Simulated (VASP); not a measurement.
ZrNb2N4:

```
Zr Nb N
1.0
     5.42834    0.00000    0.00000
     0.00000    3.20420    0.00000
    -1.75230    0.00000    5.37669
Zr Nb N
1 2 4
Cartesian
  0.0000 0.0000 0.0000
  1.8380 0.0000 2.6883
  -0.8762 1.6021 2.6883
  0.0195 0.0000 3.7194
  2.8916 1.6021 3.8804
  3.6565 0.0000 1.6573
  0.7844 1.6021 1.4963
```

The cell was built from a structure type or drawn by symmetry, and may not be a known phase.

```yaml
Program: VASP 6.6.1
Task: relaxation of cell and atoms
Functional: PBE
Potentials_or_basis: VASP PAW PBE potentials, release 64 (Zr_sv, Nb_sv, N)
Cutoff: 600 eV
k_mesh: 3 × 4 × 2
Occupations: gaussian, width 0.15 eV
Spin: no spin polarisation
```

At the start: pressure -7.4 GPa; volume 13.36 Å³/atom.

Task: How do energy, volume and symmetry change on relaxing?

Result: Over 11 steps the energy falls by 111.0 meV/atom and the volume is 12.31 Å³/atom (-7.9 %); space group P2/m (No. 10, to 0.1 Å) before and after.

The path:
```tsv
step	energy change (eV)	largest force (eV/Å)	pressure (GPa)	volume (Å³)
1	0.0000	2.1484	-7.38	93.52
2	-0.5446	1.4669	7.44	85.42
3	-0.5463	1.4642	6.62	85.76
4	-0.6764	0.9455	-5.71	87.34
5	-0.7502	0.2815	-1.50	86.74
6	-0.7633	0.2544	1.71	85.55
7	-0.7673	0.2597	0.62	85.93
8	-0.7746	0.1406	-0.06	86.20
9	-0.7761	0.1142	-0.51	86.39
10	-0.7765	0.0820	0.82	86.00
11	-0.7772	0.0548	0.24	86.17
```

Final structure:
```
Zr Nb N
1.0
     5.25082    0.00000   -0.00248
     0.00000    3.14487    0.00000
    -1.69719    0.00000    5.21896
Zr Nb N
1 2 4
Cartesian
  0.0000 0.0000 0.0000
  1.7768 0.0000 2.6082
  -0.8486 1.5724 2.6095
  -0.0168 0.0000 3.7507
  2.6620 1.5724 3.8748
  3.5704 0.0000 1.4657
  0.8916 1.5724 1.3417
```

Caveat: the k points lie up to 0.60 Å⁻¹ apart in the final cell, too coarse for converged energies and pressures of a metal; the relaxation stopped at a loose force limit of 0.08 eV/Å, so its end isn't a converged minimum.

The PBE cell relaxation behind this (7 atoms in its input) took 12 min on one MPI rank of Intel Xeon Platinum 8375C (Ice Lake). The command was `mpirun -np 1 vasp_std > vasp.out`. The host was shared with other jobs.
